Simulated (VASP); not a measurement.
A run of VASP 6.6.1:

The input INCAR:

```
SYSTEM = HfO2
ALGO = Normal
DIPOL = 0.5 0.5 0.500
EDIFF = 1E-6
ENCUT = 520
GGA = PE
GGA_COMPAT = .FALSE.
IDIPOL = 3
ISIF = 2
ISMEAR = 0
IVDW = 12
LASPH = .TRUE.
LCHARG = .FALSE.
LDIPOL = .TRUE.
LREAL = .FALSE.
LWAVE = .FALSE.
NBANDS = 18
NELM = 120
NELMDL = -8
PREC = Accurate
SIGMA = 0.02
```

File KPOINTS:

```
k-points
0
G
  9 9 1
  0 0 0
```

File POSCAR:

```
HfO2
1.0
    3.2429183100      0.0000000000      0.0000000000
   -1.6214591550      2.8084496388      0.0000000000
    0.0000000000      0.0000000000     32.0000000000
Hf O
1 2
Direct
    0.0000000000      0.0000000000      0.5000000000
    0.3333333333      0.6666666667      0.5304231447
    0.6666666667      0.3333333333      0.4695768553
```

Potentials or basis: VASP PAW PBE potentials, release 64 (Hf_pv, O).

Command:

```console
$ cat potpaw_PBE.64/Hf_pv/POTCAR potpaw_PBE.64/O/POTCAR > POTCAR
$ mpirun -np 1 vasp_std > vasp.out
```

Hardware: 1 thread of Intel Xeon 8259CL, with other jobs on the host.

Question: How long does it take, and how much memory?

Answer: Run time: 2.7 min on 1 thread of Intel Xeon 8259CL, on a shared host, peak memory 0.4 GiB. Counts: scf iterations 25, k points 12.
